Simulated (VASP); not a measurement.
Wanted: the native input for a VASP 6.6.1 run.

```
Task                   : single point
Functional             : PBE
Potentials or basis    : VASP PAW PBE potentials, release 64 (Sr_sv, Si, Sn_d)
Cutoff                 : 520 eV
k mesh                 : 8 × 8 × 6
Occupations            : gaussian, width 0.1 eV
Spin                   : no spin polarisation
Dipole correction      : no
Further INCAR settings : ALGO = Fast; EDIFF = 1e-07; NBANDS = 37
```

The structure of SrSiSn lies in POSCAR:

```
SrSiSn
1.0
    5.1335152462      0.0000000000      0.0000000000
    0.0000000000      5.1335152462      0.0000000000
    0.0000000000      0.0000000000      6.7718011040
Sr Si Sn
2 2 2
Direct
    0.0000000000      0.5000000000      0.3306199111
    0.5000000000      0.0000000000      0.6693800889
    0.0000000000      0.5000000000      0.8087325488
    0.5000000000      0.0000000000      0.1912674512
    0.0000000000      0.0000000000      0.0000000000
    0.5000000000      0.5000000000      0.0000000000
```

One way to write it, as run:

INCAR

```
SYSTEM = SrSiSn
ALGO = Fast
EDIFF = 1E-7
ENCUT = 520
GGA = PE
ISIF = 2
ISMEAR = 0
LASPH = .TRUE.
LCHARG = .FALSE.
LREAL = .FALSE.
LWAVE = .FALSE.
NBANDS = 37
NELM = 80
PREC = Accurate
SIGMA = 0.1
```

KPOINTS

```
k-points
0
G
  8 8 6
  0 0 0
```

Potentials or basis: VASP PAW PBE potentials, release 64 (Sr_sv, Si, Sn_d).

Run with:

```bash
$ cat potpaw_PBE.64/Sr_sv/POTCAR potpaw_PBE.64/Si/POTCAR potpaw_PBE.64/Sn_d/POTCAR > POTCAR
$ mpirun -np 1 vasp_std > vasp.out
```

Results of the run:

```
Pressure               : 0.0 GPa
Largest force          : 0.011 eV/Å
Band gap on the k mesh : zero (bands 28 and 29 overlap by 1.56 eV)
```

Caveat: spin-orbit coupling is left out, which moves the levels of the heavy elements.

It took 17 min on 1 thread of Oxide Virtual Turin-like Processor, with other jobs on the host, peak memory 0.48 GiB.
